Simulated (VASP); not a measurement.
# CdTe (F-43m) in VASP: notebook

CdTe is run at these levels: LDA; tasks: single point, relaxation of cell and atoms.

Program: VASP 6.6.1. These are calculated values, not measurements. Logs are shortened: lines on timing, memory, paths and dates and some standing lists are left out, and cuts for length are marked.

## (1) The cell of the first run

It takes space group F-43m (No. 216, cubic). The conventional cell has a = 6.409 Å, b = 6.409 Å, c = 6.409 Å, α = 90.00°, β = 90.00°, γ = 90.00°. Cd (site symmetry -43m) has 4 Te at 2.78 Å within 3.7 Å. Within 3.7 Å of Te (site symmetry -43m) lie 4 Cd at 2.78 Å.

## (2) Single point, LDA

File INCAR:

```
SYSTEM = CdTe
ALGO     = Normal         ! electronic algorithm
EDIFF    = 1E-6           ! SCF threshold, eV
ENCUT    = 500            ! plane-wave cutoff, eV
GGA      = CA             ! functional
GGA_COMPAT= .FALSE.      
ISIF     = 2              ! what is computed and relaxed
ISMEAR   = 0              ! smearing method
LASPH    = .TRUE.         ! aspherical terms in the spheres
LCHARG   = .TRUE.         ! write CHGCAR
LELF     = .TRUE.         ! ELF
LREAL    = .FALSE.        ! projectors in reciprocal space
LVHAR    = .TRUE.       
LWAVE    = .FALSE.        ! write WAVECAR
NBANDS   = 16             ! bands
NELM     = 120            ! most SCF steps
PREC     = Accurate       ! precision mode
SIGMA    = 0.02           ! smearing width, eV
```

File KPOINTS:

```
k-points
0
G
  8 8 8
  0 0 0
```

File POSCAR:

```
CdTe
1.0
    0.0000000000      3.2045939769      3.2045939769
    3.2045939769      0.0000000000      3.2045939769
    3.2045939769      3.2045939769      0.0000000000
Cd Te
1 1
Direct
    0.0000000000      0.0000000000      0.0000000000
    0.7500000000      0.7500000000      0.7500000000
```

Potentials or basis: VASP PAW LDA potentials, release 64 (Cd, Te).

Run with:

```
$ cat potpaw_LDA.64/Cd/POTCAR potpaw_LDA.64/Te/POTCAR > POTCAR
$ mpirun -np 1 vasp_std > vasp.out
```

OUTCAR:

```text
SYSTEM = CdTe
   EDIFF = 1E-6
   ENCUT = 500
   GGA = CA
   ISIF = 2
   ISMEAR = 0
   LASPH = .TRUE.
   LREAL = .FALSE.
   NELM = 120
   PREC = Accurate

 ion  position               nearest neighbor table
   1  0.000  0.000  0.000-   2 2.78   2 2.78   2 2.78   2 2.78
   2  0.750  0.750  0.750-   1 2.78   1 2.78   1 2.78   1 2.78

  LATTYP: Found a face centered cubic cell.
 ALAT       =     6.4091879538

  Lattice vectors:

 A1 = (   0.0000000000,   3.2045939769,   3.2045939769)
 A2 = (   3.2045939769,   0.0000000000,   3.2045939769)
 A3 = (   3.2045939769,   3.2045939769,   0.0000000000)

Analysis of symmetry for initial positions (statically):
=====================================================================
 Subroutine PRICEL returns:
 Original cell was already a primitive cell.

 Routine SETGRP: Setting up the symmetry group for a
 face centered cubic supercell.

 Subroutine GETGRP returns: Found 24 space group operations
 (whereof 24 operations were pure point group operations)
 out of a pool of 48 trial point group operations.

The static configuration has the point symmetry T_d .

Analysis of symmetry for dynamics (positions and initial velocities):
=====================================================================
 Subroutine PRICEL returns:
 Original cell was already a primitive cell.

 Routine SETGRP: Setting up the symmetry group for a
 face centered cubic supercell.

 Subroutine GETGRP returns: Found 24 space group operations
 (whereof 24 operations were pure point group operations)
 out of a pool of 48 trial point group operations.

The dynamic configuration has the point symmetry T_d .

 Subroutine INISYM returns: Found 24 space group operations
 (whereof 24 operations are pure point group operations),
 and found     1 'primitive' translations

----------------------------------------------------------------------------------------

                                     Primitive cell

  volume of cell :      65.8187

  direct lattice vectors                    reciprocal lattice vectors
     0.000000000  3.204593977  3.204593977    -0.156026006  0.156026006  0.156026006
     3.204593977  0.000000000  3.204593977     0.156026006 -0.156026006  0.156026006
     3.204593977  3.204593977  0.000000000     0.156026006  0.156026006 -0.156026006

  length of vectors
     4.531980264  4.531980264  4.531980264     0.270244970  0.270244970  0.270244970

  position of ions in fractional coordinates (direct lattice)
[... 79 lines left out ...]
   EDIFF  = 0.1E-05   stopping-criterion for ELM
   LREAL  =      F    real-space projection
   EDIFFG = 0.1E-04   stopping-criterion for IOM
   NSW    =      0    number of steps for IOM
   IBRION =     -1    ionic relax: 0-MD 1-quasi-New 2-CG
   NFREE  =      0    steps in history (QN), initial steepest desc. (CG)
   ISIF   =      2    stress and relaxation
   ISYM   =      2    0-nonsym 1-usesym 2-fastsym
   POTIM  = 0.5000    time-step for ionic-motion
   TEBEG  =    0.0;   TEEND  =   0.0 temperature during run
   PSTRESS=    0.0 pullay stress
   NELECT =      18.0000    total number of electrons
   NUPDOWN=      -1.0000    fix difference up-down
   EMIN   =  10.00;   EMAX   =-10.00  energy-range for DOS
   EFERMI =   0.00;   METHOD = LEGACY
   ISMEAR =     0;   SIGMA  =   0.02  broadening in eV -4-tet -1-fermi 0-gaus
   EFERMI_NEDOS =   21; number of points for ismear=-14 and -15
   IALGO  =     38    algorithm
   IMIX   =      4    mixing-type and parameters
     AMIX     =   0.40;   BMIX     =  1.00
     AMIX_MAG =   1.60;   BMIX_MAG =  1.00
  volume/ion in A,a.u.               =      32.91       222.08
  Fermi-wavevector in a.u.,A,eV,Ry     =   1.062631  2.008082 15.363502  1.129186
  Thomas-Fermi vector in A             =   2.198089
   LORBIT       =      0    0 simple, 1 ext, 2 COOP (PROOUT), +10 PAW based schemes
   GGA     = CA    functional components
   LHFCALC =     F    Hartree Fock is set to
   AEXX    =    0.0000 exact exchange contribution
   IVDW    =     0    specifies the selected vdW correction
   LEPSILON=     F    determine dielectric tensor
   LRPA    =     F    only Hartree local field effects (RPA)
 non-spin polarized calculation
 Gauss-broadening in eV      SIGMA  =   0.02
  energy-cutoff  :      500.00
  volume of cell :       65.82
 maximum number of plane-waves:      1700
 NGX is ok and might be reduce to    36

 number of electron      17.9999996 magnetization

 Free energy of the ion-electron system (eV)
  ---------------------------------------------------
  ext. energy  EPLUGINS =         0.00000000
  ---------------------------------------------------
  free energy    TOTEN  =        -6.05085734 eV

  energy without entropy =       -6.05085734  energy(sigma->0) =       -6.05085734

 E-fermi :   2.6029     XC(G=0):  -9.0915

 val. band max:        2.4696647933   @ k =   0.0000   0.0000   0.0000
 cond. band min:       3.1242232194   @ k =   0.0000   0.0000   0.0000
 fundamental gap:      0.6545584261
 Fermi energy:         2.6028723087

 k-point     1 :       0.0000    0.0000    0.0000
  band No.  band energies     occupation
      1      -8.9681      2.00000
      2      -5.9436      2.00000
      3      -5.9436      2.00000
      4      -5.9436      2.00000
      5      -5.6538      2.00000
      6      -5.6538      2.00000
[... 433 lines left out ...]
      3      -5.8316      2.00000
      4      -5.6728      2.00000
      5      -5.6486      2.00000
      6      -5.1778      2.00000
[... 8 lines left out ...]
     15      12.4833      0.00000
     16      13.0599      0.00000

 [... further k-points ...]

------------------------ aborting loop because EDIFF is reached ----------------------------------------

  FORCE on cell =-STRESS in cart. coord.  units (eV):
  Direction    XX          YY          ZZ          XY          YZ          ZX
  --------------------------------------------------------------------------------------
  -------------------------------------------------------------------------------------
  Total        0.1057619      0.1057619      0.1057619      0.0000000      0.0000000     -0.0000000
  in kB        2.5744872      2.5744872      2.5744872      0.0000000      0.0000000     -0.0000000
  external PRESSURE =       2.5744872 kB  Pullay stress =       0.0000000 kB

 VOLUME and BASIS-vectors are now :
 -----------------------------------------------------------------------------
  energy-cutoff  :      500.00
  volume of cell :       65.82
      direct lattice vectors                 reciprocal lattice vectors
     0.000000000  3.204593977  3.204593977    -0.156026006  0.156026006  0.156026006
     3.204593977  0.000000000  3.204593977     0.156026006 -0.156026006  0.156026006
     3.204593977  3.204593977  0.000000000     0.156026006  0.156026006 -0.156026006

 POSITION                                       TOTAL-FORCE (eV/Angst)
 -----------------------------------------------------------------------------------
      0.00000      0.00000      0.00000         0.000000      0.000000      0.000000
      4.80689      4.80689      4.80689        -0.000000     -0.000000      0.000000
 -----------------------------------------------------------------------------------
    total drift:                               -0.000000     -0.000000     -0.000000

  FREE ENERGIE OF THE ION-ELECTRON SYSTEM (eV)
  ---------------------------------------------------
  free  energy   TOTEN  =        -6.0508573408 eV

  energy  without entropy=       -6.0508573408  energy(sigma->0) =       -6.05085734
```

OSZICAR:

```text
N       E                     dE             d eps       ncg     rms          rms(c)
DAV:   1     0.970817694522E+02    0.97082E+02   -0.81764E+03   952   0.950E+02
DAV:   2    -0.272211383102E+01   -0.99804E+02   -0.94848E+02  1112   0.232E+02
DAV:   3    -0.625810738718E+01   -0.35360E+01   -0.35311E+01  1104   0.453E+01
DAV:   4    -0.629306567601E+01   -0.34958E-01   -0.34957E-01  1448   0.396E+00
DAV:   5    -0.629313970386E+01   -0.74028E-04   -0.74028E-04  1160   0.172E-01    0.605E+00
DAV:   6    -0.607496438501E+01    0.21818E+00   -0.36940E-01  1184   0.780E+00    0.484E+00
DAV:   7    -0.605300920695E+01    0.21955E-01   -0.92921E-02  1144   0.207E+00    0.177E+00
DAV:   8    -0.605111756073E+01    0.18916E-02   -0.10396E-02  1048   0.122E+00    0.422E-01
DAV:   9    -0.605086370585E+01    0.25385E-03   -0.78048E-04  1176   0.314E-01    0.111E-01
DAV:  10    -0.605085478931E+01    0.89165E-05   -0.86279E-05  1112   0.828E-02    0.521E-02
DAV:  11    -0.605085819576E+01   -0.34065E-05   -0.21092E-05  1160   0.420E-02    0.304E-02
DAV:  12    -0.605085734079E+01    0.85497E-06   -0.18413E-06  1016   0.126E-02
   1 F= -.60508573E+01 E0= -.60508573E+01  d E =-.358699E-23
```

Run time: 45 s. Hardware: 1 thread of Intel Xeon (Emerald Rapids), shared host; peak memory 0.18 GiB.

Results:

- Free energy: -6.0509 eV
- Pressure: 0.3 GPa
- Band gap on the k mesh: 0.65 eV

Caveat: semilocal functionals underestimate gaps, and a narrow one can read as zero; spin-orbit coupling is left out, which moves the levels of the heavy elements.

(Continued in part 2 of 2.)
